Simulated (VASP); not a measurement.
The system is TePb.

```
Pb Te
1.0
     0.00000    3.30052    3.26388
     3.30052    0.00000    3.26388
     3.30052    3.30052    0.00000
Pb Te
1 1
Direct
  0.00000 0.00000 0.00000
  0.50000 0.50000 0.50000
```

This cell differs from its parent crystal: epitaxial xy strain +1.0%.

Base run:

| Property | Result |
| --- | --- |
| Program | VASP 6.6.1 |
| Functional | PBE |
| Potentials or basis | VASP PAW PBE potentials, release 64 (Pb_d, Te) |
| Cutoff | 500 eV |
| k mesh | 4 × 4 × 4 |
| Occupations | gaussian, width 0.01 eV |
| Spin | no spin polarisation |

Its results: band gap on the k mesh 0.83 eV; pressure -0.2 GPa.

The run is repeated on the same cell with these changes: functional from PBE to r2SCAN; cutoff from 500 eV to 550 eV; k mesh from 4 × 4 × 4 to 8 × 8 × 8. What comes out?

Band gap on the k mesh 1.12 eV; pressure -0.8 GPa.

Several settings changed at once.

Caveats: the structure was generated, so it needn't be the stable form of TePb; spin-orbit coupling is left out, which moves the levels of the heavy elements; the PAW data sets were made with another functional, which shifts forces and pressure a little (at least some runs).

A k mesh can miss the band edges.

Wall time of the runs with 2 atoms in the input: PBE single point, 21 s; r2SCAN single point, 3.9 min. They ran on one MPI rank of Intel Xeon 8259CL. Launch command: `mpirun -np 1 vasp_std > vasp.out`. This isn't a like-for-like benchmark. The hosts were shared with other jobs.
